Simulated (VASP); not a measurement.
# In2SiS5 (P-3m1) in VASP: single point with PBE

Aim: the single point of In2SiS5 with PBE.

Everything below comes from runs of VASP 6.6.1. Logs are shortened: lines on timing, memory, paths and dates and some standing lists are left out, and cuts for length are marked.

## 1. The cell of the first run

Symmetry: P-3m1, No. 164, trigonal system. The conventional cell has a = 3.656 Å, b = 3.656 Å, c = 16.246 Å, α = 90.00°, β = 90.00°, γ = 120.00°. In (site symmetry 3m) has 6 S at 2.50 to 2.79 Å within 3.3 Å. Within 3.2 Å of Si (site symmetry -3m) lie 6 S at 2.43 Å. S (site symmetry 3m) has 3 Si at 2.43 Å and 3 S at 3.21 Å within 3.3 Å. Within 3.3 Å of S (site symmetry 3m) lie 3 In at 2.50 Å. S (site symmetry -3m) has 6 In at 2.79 Å and 12 S at 3.66 to 3.81 Å within 3.9 Å.

## 2. Single point, PBE

INCAR reads:

```
PREC = Accurate
ENCUT = 500
EDIFF = 1E-6
ISMEAR = 0
SIGMA = 0.1
LREAL = False
LASPH = True
NELM = 120
ALGO = Normal
ISIF = 2
LWAVE = False
LCHARG = True
GGA = PE
LELF = True
LVHAR = True
NBANDS = 40
GGA_COMPAT = False
```

KPOINTS reads:

```
regular mesh
0
Gamma
  6 6 1
```

POSCAR reads:

```
In2SiS5
1.0
    3.6560055559      0.0000000000      0.0000000000
   -1.8280027780      3.1661936878      0.0000000000
    0.0000000000      0.0000000000     16.2455611089
In Si S
2 1 5
Direct
    0.3333333333      0.6666666667      0.3873502995
    0.6666666667      0.3333333333      0.6126497005
    0.0000000000      0.0000000000      0.0000000000
    0.6666666667      0.3333333333      0.9254624392
    0.3333333333      0.6666666667      0.0745375608
    0.6666666667      0.3333333333      0.3050826202
    0.3333333333      0.6666666667      0.6949173798
    0.0000000000      0.0000000000      0.5000000000
```

Potentials or basis: VASP PAW PBE potentials, release 64 (In_d, Si, S).

Started as:

```sh
> cat potpaw_PBE.64/In_d/POTCAR potpaw_PBE.64/Si/POTCAR potpaw_PBE.64/S/POTCAR > POTCAR
> mpirun -np 1 vasp_std > vasp.out
```

OUTCAR:

```text
PREC = Accurate
   ENCUT = 500
   EDIFF = 1E-6
   ISMEAR = 0
   LREAL = False
   LASPH = True
   NELM = 120
   ISIF = 2
   GGA = PE

 ion  position               nearest neighbor table
   1  0.333  0.667  0.387-   6 2.50   6 2.50   6 2.50   8 2.79   8 2.79   8 2.79
   2  0.667  0.333  0.613-   7 2.50   7 2.50   7 2.50   8 2.79   8 2.79   8 2.79
   3  0.000  0.000  0.000-   4 2.43   5 2.43   4 2.43   5 2.43   4 2.43   5 2.43
   4  0.667  0.333  0.925-   3 2.43   3 2.43   3 2.43
   5  0.333  0.667  0.075-   3 2.43   3 2.43   3 2.43
   6  0.667  0.333  0.305-   1 2.50   1 2.50   1 2.50
   7  0.333  0.667  0.695-   2 2.50   2 2.50   2 2.50
   8  0.000  0.000  0.500-   1 2.79   2 2.79   2 2.79   1 2.79   2 2.79   1 2.79

  LATTYP: Found a hexagonal cell.
 ALAT       =     3.6560055559
 C/A-ratio  =     4.4435274675

  Lattice vectors:

 A1 = (   3.6560055559,   0.0000000000,   0.0000000000)
 A2 = (  -1.8280027780,   3.1661936878,   0.0000000000)
 A3 = (   0.0000000000,   0.0000000000,  16.2455611089)

Analysis of symmetry for initial positions (statically):
=====================================================================
 Subroutine PRICEL returns:
 Original cell was already a primitive cell.

 Routine SETGRP: Setting up the symmetry group for a
 hexagonal supercell.

 Subroutine GETGRP returns: Found 12 space group operations
 (whereof 12 operations were pure point group operations)
 out of a pool of 24 trial point group operations.

The static configuration has the point symmetry D_3d.

Analysis of symmetry for dynamics (positions and initial velocities):
=====================================================================
 Subroutine PRICEL returns:
 Original cell was already a primitive cell.

 Routine SETGRP: Setting up the symmetry group for a
 hexagonal supercell.

 Subroutine GETGRP returns: Found 12 space group operations
 (whereof 12 operations were pure point group operations)
 out of a pool of 24 trial point group operations.

The dynamic configuration has the point symmetry D_3d.

 Subroutine INISYM returns: Found 12 space group operations
 (whereof 12 operations are pure point group operations),
 and found     1 'primitive' translations

----------------------------------------------------------------------------------------

                                     Primitive cell

  volume of cell :     188.0525

  direct lattice vectors                    reciprocal lattice vectors
     3.656005556  0.000000000  0.000000000     0.273522560  0.157918324  0.000000000
    -1.828002778  3.166193688  0.000000000     0.000000000  0.315836648  0.000000000
     0.000000000  0.000000000 16.245561109     0.000000000  0.000000000  0.061555276

  length of vectors
     3.656005556  3.656005556 16.245561109     0.315836648  0.315836648  0.061555276

  position of ions in fractional coordinates (direct lattice)
     0.333333333  0.666666667  0.387350299
     0.666666667  0.333333333  0.612649701
     0.000000000  0.000000000  0.000000000
     0.666666667  0.333333333  0.925462439
     0.333333333  0.666666667  0.074537561
     0.666666667  0.333333333  0.305082620
     0.333333333  0.666666667  0.694917380
     0.000000000  0.000000000  0.500000000

  ion indices of the primitive-cell ions
   primitive index   ion index
                 1           1
                 2           2
                 3           3
                 4           4
                 5           5
                 6           6
                 7           7
                 8           8

----------------------------------------------------------------------------------------

 KPOINTS: regular mesh

Automatic generation of k-mesh.
 Grid dimensions read from file:
 generate k-points for:    6    6    1

 Generating k-lattice:

  Cartesian coordinates                     Fractional coordinates (reciprocal lattice)
     0.045587093  0.026319721  0.000000000     0.166666667  0.000000000  0.000000000
     0.000000000  0.052639441  0.000000000     0.000000000  0.166666667  0.000000000
     0.000000000  0.000000000  0.061555276     0.000000000  0.000000000  1.000000000

  Length of vectors
     0.052639441  0.052639441  0.061555276

  Shift w.r.t. Gamma in fractional coordinates (k-lattice)
     0.000000000  0.000000000  0.000000000

 Subroutine IBZKPT returns following result:
 ===========================================

 Found      7 irreducible k-points:

 Following reciprocal coordinates:
            Coordinates               Weight
  0.000000  0.000000  0.000000      1.000000
  0.166667  0.000000  0.000000      6.000000
  0.333333  0.000000  0.000000      6.000000
  0.500000  0.000000  0.000000      3.000000
  0.166667  0.166667  0.000000      6.000000
  0.333333  0.166667  0.000000     12.000000
  0.333333  0.333333  0.000000      2.000000
   k-points           NKPTS =      7   k-points in BZ     NKDIM =      7   number of bands    NBANDS=     40
   number of dos      NEDOS =    301   number of ions     NIONS =      8
   total plane-waves  NPLWV =  94080
   dimension x,y,z NGX =    28 NGY =   28 NGZ =  120
   dimension x,y,z NGXF=    56 NGYF=   56 NGZF=  240
   ions per type =               2   1   5
   NGX,Y,Z   is equivalent  to a cutoff of  12.73, 12.73, 12.28 a.u.
   NGXF,Y,Z  is equivalent  to a cutoff of  25.46, 25.46, 24.56 a.u.
 SYSTEM =  unknown system
   PREC   = accura    normal or accurate (medium, high low for compatibility)
   ISTART =      0    job   : 0-new  1-cont  2-samecut
   ICHARG =      2    charge: 1-file 2-atom 10-const
   ISPIN  =      1    spin polarized calculation?
   LNONCOLLINEAR =      F non collinear calculations
   LSORBIT =      F    spin-orbit coupling
   LASPH  =      T    aspherical Exc in radial PAW
   ENCUT  =  500.0 eV  36.75 Ry    6.06 a.u.   6.67  6.67 29.62*2*pi/ulx,y,z
   NELM   =    120;   NELMIN=  2; NELMDL= -5     # of ELM steps
   EDIFF  = 0.1E-05   stopping-criterion for ELM
   LREAL  =      F    real-space projection
[... 7 lines left out ...]
   TEBEG  =    0.0;   TEEND  =   0.0 temperature during run
   PSTRESS=    0.0 pullay stress
   NELECT =      60.0000    total number of electrons
   NUPDOWN=      -1.0000    fix difference up-down
   EMIN   =  10.00;   EMAX   =-10.00  energy-range for DOS
   EFERMI =   0.00;   METHOD = LEGACY
   ISMEAR =     0;   SIGMA  =   0.10  broadening in eV -4-tet -1-fermi 0-gaus
   EFERMI_NEDOS =   21; number of points for ismear=-14 and -15
   IALGO  =     38    algorithm
   IMIX   =      4    mixing-type and parameters
     AMIX     =   0.40;   BMIX     =  1.00
     AMIX_MAG =   1.60;   BMIX_MAG =  1.00
  volume/ion in A,a.u.               =      23.51       158.63
  Fermi-wavevector in a.u.,A,eV,Ry     =   1.118662  2.113965 17.026395  1.251405
  Thomas-Fermi vector in A             =   2.255295
   LORBIT       =      0    0 simple, 1 ext, 2 COOP (PROOUT), +10 PAW based schemes
   GGA     = PE    functional components
   LHFCALC =     F    Hartree Fock is set to
   AEXX    =    0.0000 exact exchange contribution
   IVDW    =     0    specifies the selected vdW correction
   LEPSILON=     F    determine dielectric tensor
   LRPA    =     F    only Hartree local field effects (RPA)
 non-spin polarized calculation
 Gauss-broadening in eV      SIGMA  =   0.10
  energy-cutoff  :      500.00
  volume of cell :      188.05
 maximum number of plane-waves:      4823
 NGX is ok and might be reduce to    28

 number of electron      59.9999993 magnetization

 Free energy of the ion-electron system (eV)
  ---------------------------------------------------
  ext. energy  EPLUGINS =         0.00000000
  ---------------------------------------------------
  free energy    TOTEN  =       -34.40323908 eV

  energy without entropy =      -34.40323900  energy(sigma->0) =      -34.40323904

 E-fermi :   4.0322     XC(G=0):  -9.0433

 val. band max:        3.6971717896   @ k =   0.0000   0.0000   0.0000
 cond. band min:       4.3728733578   @ k =   0.5000   0.0000   0.0000
 fundamental gap:      0.6757015683
 Fermi energy:         4.0321600818

 k-point     1 :       0.0000    0.0000    0.0000
  band No.  band energies     occupation
      1     -10.5423      2.00000
      2     -10.1544      2.00000
      3     -10.1544      2.00000
      4     -10.1386      2.00000
      5     -10.1386      2.00000
      6     -10.1290      2.00000
[... 32 lines left out ...]
     39       9.8505      0.00000
     40      10.1567      0.00000

 k-point     2 :       0.1667    0.0000    0.0000
  band No.  band energies     occupation
      1     -10.3490      2.00000
      2     -10.2945      2.00000
      3     -10.2378      2.00000
      4     -10.1260      2.00000
      5     -10.1112      2.00000
      6     -10.0745      2.00000
[... 32 lines left out ...]
     39      10.0384      0.00000
     40      10.3529      0.00000

 k-point     3 :       0.3333    0.0000    0.0000
  band No.  band energies     occupation
      1     -10.6159      2.00000
      2     -10.4889      2.00000
      3     -10.1040      2.00000
      4     -10.0952      2.00000
      5     -10.0806      2.00000
      6     -10.0651      2.00000
[... 32 lines left out ...]
     39      10.1104      0.00000
     40      10.2122      0.00000

 k-point     4 :       0.5000    0.0000    0.0000
  band No.  band energies     occupation
      1     -10.7223      2.00000
      2     -10.5680      2.00000
      3     -10.1131      2.00000
      4     -10.1063      2.00000
      5     -10.0816      2.00000
      6     -10.0760      2.00000
[... 32 lines left out ...]
     39      10.0969      0.00000
     40      10.1163      0.00000

 k-point     5 :       0.1667    0.1667    0.0000
  band No.  band energies     occupation
      1     -10.5091      2.00000
      2     -10.4356      2.00000
      3     -10.1765      2.00000
      4     -10.1118      2.00000
      5     -10.0468      2.00000
      6     -10.0438      2.00000
[... 32 lines left out ...]
     39      10.0119      0.00000
     40      10.7457      0.00000

 k-point     6 :       0.3333    0.1667    0.0000
  band No.  band energies     occupation
      1     -10.6359      2.00000
      2     -10.5355      2.00000
      3     -10.2379      2.00000
      4     -10.1122      2.00000
      5     -10.0662      2.00000
      6     -10.0475      2.00000
[... 32 lines left out ...]
     39      10.3722      0.00000
     40      10.4967      0.00000

 k-point     7 :       0.3333    0.3333    0.0000
  band No.  band energies     occupation
      1     -10.5373      2.00000
      2     -10.5373      2.00000
      3     -10.4177      2.00000
      4     -10.1465      2.00000
      5     -10.0046      2.00000
      6     -10.0046      2.00000
[... 32 lines left out ...]
     39      10.5313      0.00000
     40      10.6587      0.00000

------------------------ aborting loop because EDIFF is reached ----------------------------------------

  FORCE on cell =-STRESS in cart. coord.  units (eV):
  Direction    XX          YY          ZZ          XY          YZ          ZX
  --------------------------------------------------------------------------------------
  -------------------------------------------------------------------------------------
  Total       -0.7124030     -0.7124030      0.4316570      0.0000000      0.0000000      0.0000000
  in kB       -6.0695611     -6.0695611      3.6776496      0.0000000      0.0000000      0.0000000
  external PRESSURE =      -2.8204909 kB  Pullay stress =       0.0000000 kB

 VOLUME and BASIS-vectors are now :
 -----------------------------------------------------------------------------
  energy-cutoff  :      500.00
  volume of cell :      188.05
      direct lattice vectors                 reciprocal lattice vectors
     3.656005556  0.000000000  0.000000000     0.273522560  0.157918324  0.000000000
    -1.828002778  3.166193688  0.000000000     0.000000000  0.315836648  0.000000000
     0.000000000  0.000000000 16.245561109     0.000000000  0.000000000  0.061555276

 POSITION                                       TOTAL-FORCE (eV/Angst)
 -----------------------------------------------------------------------------------
     -0.00000      2.11080      6.29272        -0.000000      0.000000     -0.076921
      1.82800      1.05540      9.95284        -0.000000     -0.000000      0.076921
      0.00000      0.00000      0.00000        -0.000000      0.000000      0.000000
      1.82800      1.05540     15.03466        -0.000000     -0.000000     -0.125730
     -0.00000      2.11080      1.21090        -0.000000      0.000000      0.125730
      1.82800      1.05540      4.95624         0.000000     -0.000000      0.061381
     -0.00000      2.11080     11.28932         0.000000      0.000000     -0.061381
      0.00000      0.00000      8.12278        -0.000000      0.000000      0.000000
 -----------------------------------------------------------------------------------
    total drift:                                0.000000      0.000000      0.000000

  FREE ENERGIE OF THE ION-ELECTRON SYSTEM (eV)
  ---------------------------------------------------
  free  energy   TOTEN  =       -34.4032390838 eV

  energy  without entropy=      -34.4032389989  energy(sigma->0) =      -34.40323904
```

Run time: 61 s. Hardware: 1 thread of Intel Xeon (Emerald Rapids), shared host; peak memory 0.3 GiB.

What came out:

| Quantity | Value |
| --- | --- |
| Free energy | -34.4032 eV |
| Pressure | -0.3 GPa |
| Largest force | 0.126 eV/Å |
| Band gap on the k mesh | 0.68 eV (least direct gap 1.08 eV) |

Forces on the atoms (eV/Å):
```
In   0.000  0.000 -0.077
In   0.000  0.000  0.077
Si   0.000  0.000  0.000
S    0.000  0.000 -0.126
S    0.000  0.000  0.126
S    0.000  0.000  0.061
S    0.000  0.000 -0.061
S    0.000  0.000  0.000
```

Caveat: semilocal functionals underestimate gaps, and a narrow one can read as zero; spin-orbit coupling is left out, which moves the levels of the heavy elements; this functional lacks dispersion, which binds layers or chains, so the pressure and a relaxed spacing across them are unreliable. A k mesh can miss the band edges.
